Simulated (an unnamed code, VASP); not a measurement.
**NaF: VASP beside the unnamed code**

POSCAR

```
NaF
1.0
    3.7891024092      0.0000000000      0.0000000000
   -1.8945512046      3.2814589439      0.0000000000
    0.0000000000      0.0000000000      4.4584692689
Na F
2 2
Direct
    0.3333333333      0.6666666667     -0.0625000000
    0.6666666667      0.3333333333      0.4375000000
    0.3333333333      0.6666666667      0.4375000000
    0.6666666667      0.3333333333      0.9375000000
```

File INCAR.step1:

```
SYSTEM = NaF
PREC = Accurate
ENCUT = 520
ISMEAR = 0
SIGMA = 0.01
LREAL = .False.
LASPH = .True.
NELM = 100
NBANDS = 22
GGA = PE
ALGO = Normal
EDIFF = 1E-4
LWAVE = .True.
LCHARG = .False.
```

Contents of INCAR.step2:

```
SYSTEM = NaF
PREC = Accurate
ENCUT = 520
EDIFF = 1E-6
ISMEAR = 0
SIGMA = 0.01
LREAL = .False.
LASPH = .True.
NELM = 100
ALGO = Normal
ISIF = 2
LWAVE = .False.
LCHARG = .False.
METAGGA = R2SCAN
LMIXTAU = .True.
NBANDS = 22
ISTART = 1
```

Contents of KPOINTS:

```
Automatic mesh
0
Gamma
  6 6 6
  0 0 0
```

Input for the unnamed code:

```yaml
crystal:
  lattice:
    - [3.7891024092, 0.0, 0.0]
    - [-1.8945512046, 3.2814589439, 0.0]
    - [0.0, 0.0, 4.4584692689]
  atoms:
    - { symbol: Na, position: [0.3333333333, 0.6666666667, -0.0625] }
    - { symbol: Na, position: [0.6666666667, 0.3333333333, 0.4375] }
    - { symbol: F, position: [0.3333333333, 0.6666666667, 0.4375] }
    - { symbol: F, position: [0.6666666667, 0.3333333333, 0.9375] }
kpoints:
  mp_grid: { grid: [6, 6, 6] }
hamiltonian:
  xc: r2scan
scf:
  occupations: { method: fixed }
  n_extra_bands: 5
output:
  forces: true
  stress: true
  eigenvalues: true
```

Alike in both runs: task single point; functional r2SCAN; k mesh 6 × 6 × 6; no spin polarisation.

|  | VASP | unnamed code |
| --- | --- | --- |
| version | VASP 6.6.1 | unnamed code |
| potentials or method | VASP PAW PBE potentials, release 64 (Na_pv, F) | plane waves, PAW |
| plane-wave cutoff (eV) | 520 | 500 |
| occupations | gaussian, width 0.01 eV | fixed |
| valence electrons in the cell | 28 | 32 |

```csv
,VASP,unnamed code,unnamed code less VASP
gap on the k mesh at the Fermi level (eV),6.55,6.53,-0.014
pressure (GPa),2.7,3.1,+0.40
"traceless stress, the component that is largest in VASP (GPa)",0.09,0.35,+0.259
```

VASP's potentials were made for PBE, not for r2SCAN. VASP's potentials hold 28 valence electrons a cell and the unnamed code's 32, so a difference there can come from the potentials and not from the codes.

How long it took:

|  | VASP | unnamed code |
| --- | --- | --- |
| wall time | not given | 2 s |
| run on | 1 core | 2 threads |
| processor | Intel Xeon 6975P-C (Granite Rapids) | Arm Neoverse V2 |
| launch command | `mpirun -np 1 vasp_std > vasp.out` | `dft run input.yaml --threads 2 --pin off --max-ram 2764MiB --backend cpu --events-out ev --progress --plain --runs-dir out` |

Each time is that of a single run on a shared host, so it is rough. A run may also have computed things that aren't shown. The unnamed code was a development build. These times show the scale of the cost.
